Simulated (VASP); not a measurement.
Here is a VASP 6.6.1 calculation.

Contents of INCAR:

```
SYSTEM = K2S
METAGGA  = LAK            ! meta-GGA
ISMEAR   = 0              ! smearing method
SIGMA    = 0.03           ! smearing width, eV
LWAVE    = .FALSE.        ! write WAVECAR
LCHARG   = .FALSE.        ! write CHGCAR
NBANDS   = 25             ! bands
PREC     = Accurate       ! precision mode
LASPH    = .TRUE.         ! aspherical terms in the spheres
LREAL    = .FALSE.        ! projectors in reciprocal space
ALGO     = Normal         ! electronic algorithm
EDIFF    = 1E-7           ! SCF threshold, eV
NELM     = 120            ! most SCF steps
GGA_COMPAT= .FALSE.      
ENCUT    = 520            ! plane-wave cutoff, eV
EFERMI   = MIDGAP       
LMIXTAU  = .TRUE.
```

Contents of KPOINTS:

```
Automatic mesh
0
Gamma
  8 8 8
  0 0 0
```

File KPOINTS_OPT:

```
path GXWKGLUWLK,UX
32
line-mode
reciprocal
 0.0000000000  0.0000000000  0.0000000000  G
 0.5000000000  0.0000000000  0.5000000000  X

 0.5000000000  0.0000000000  0.5000000000  X
 0.5000000000  0.2500000000  0.7500000000  W

 0.5000000000  0.2500000000  0.7500000000  W
 0.3750000000  0.3750000000  0.7500000000  K

 0.3750000000  0.3750000000  0.7500000000  K
 0.0000000000  0.0000000000  0.0000000000  G

 0.0000000000  0.0000000000  0.0000000000  G
 0.5000000000  0.5000000000  0.5000000000  L

 0.5000000000  0.5000000000  0.5000000000  L
 0.6250000000  0.2500000000  0.6250000000  U

 0.6250000000  0.2500000000  0.6250000000  U
 0.5000000000  0.2500000000  0.7500000000  W

 0.5000000000  0.2500000000  0.7500000000  W
 0.5000000000  0.5000000000  0.5000000000  L

 0.5000000000  0.5000000000  0.5000000000  L
 0.3750000000  0.3750000000  0.7500000000  K

 0.6250000000  0.2500000000  0.6250000000  U
 0.5000000000  0.0000000000  0.5000000000  X
```

Contents of POSCAR:

```
K2S
1.0
    0.0000000000      3.7069394613      3.7069394613
    3.7069394613      0.0000000000      3.7069394613
    3.7069394613      3.7069394613      0.0000000000
K S
2 1
Direct
    0.2500000000      0.2500000000      0.2500000000
    0.7500000000      0.7500000000      0.7500000000
    0.0000000000      0.0000000000      0.0000000000
```

Potentials or basis: VASP PAW PBE potentials, release 64 (K_sv, S).

Launch:

```console
$ cat potpaw_PBE.64/K_sv/POTCAR potpaw_PBE.64/S/POTCAR > POTCAR
$ mpirun -np 1 vasp_std > vasp.out
```

Predict the pressure.

-0.3 GPa.

What does it give for the band gap along the path?

2.68 eV (least direct gap 2.87 eV).

Levels at the corners of the path, in eV from the valence-band top:
```csv
point,band 9,band 10,band 11,band 12,band 13,band 14,band 15,band 16
Γ,-10.22,-0.19,-0.19,-0.19,2.68,6.00,6.00,7.88
X,-9.97,-0.70,0.00,0.00,3.62,5.90,7.05,7.23
X,-9.97,-0.70,0.00,0.00,3.62,5.90,7.05,7.23
W,-9.97,-0.36,-0.36,-0.02,3.84,6.31,6.31,7.09
W,-9.97,-0.36,-0.36,-0.02,3.84,6.31,6.31,7.09
K,-9.98,-0.52,-0.20,-0.01,3.85,6.02,6.80,7.10
K,-9.98,-0.52,-0.20,-0.01,3.85,6.02,6.80,7.10
Γ,-10.22,-0.19,-0.19,-0.19,2.68,6.00,6.00,7.88
Γ,-10.22,-0.19,-0.19,-0.19,2.68,6.00,6.00,7.88
L,-10.02,-0.60,-0.06,-0.06,4.82,5.56,6.21,6.21
L,-10.02,-0.60,-0.06,-0.06,4.82,5.56,6.21,6.21
U,-9.98,-0.52,-0.20,-0.01,3.85,6.02,6.80,7.10
U,-9.98,-0.52,-0.20,-0.01,3.85,6.02,6.80,7.10
W,-9.97,-0.36,-0.36,-0.02,3.84,6.31,6.31,7.09
W,-9.97,-0.36,-0.36,-0.02,3.84,6.31,6.31,7.09
L,-10.02,-0.60,-0.06,-0.06,4.82,5.56,6.21,6.21
L,-10.02,-0.60,-0.06,-0.06,4.82,5.56,6.21,6.21
K,-9.98,-0.52,-0.20,-0.01,3.85,6.02,6.80,7.10
U,-9.98,-0.52,-0.20,-0.01,3.85,6.02,6.80,7.10
X,-9.97,-0.70,0.00,0.00,3.62,5.90,7.05,7.23
```

Caveat: the PAW data sets were made with another functional, which shifts forces and pressure a little.

The LAK band structure behind this (3 atoms in its input) needed 17 min of wall time on one MPI rank of Intel Xeon 6975P-C (Granite Rapids). The host was shared, so the time is rough.
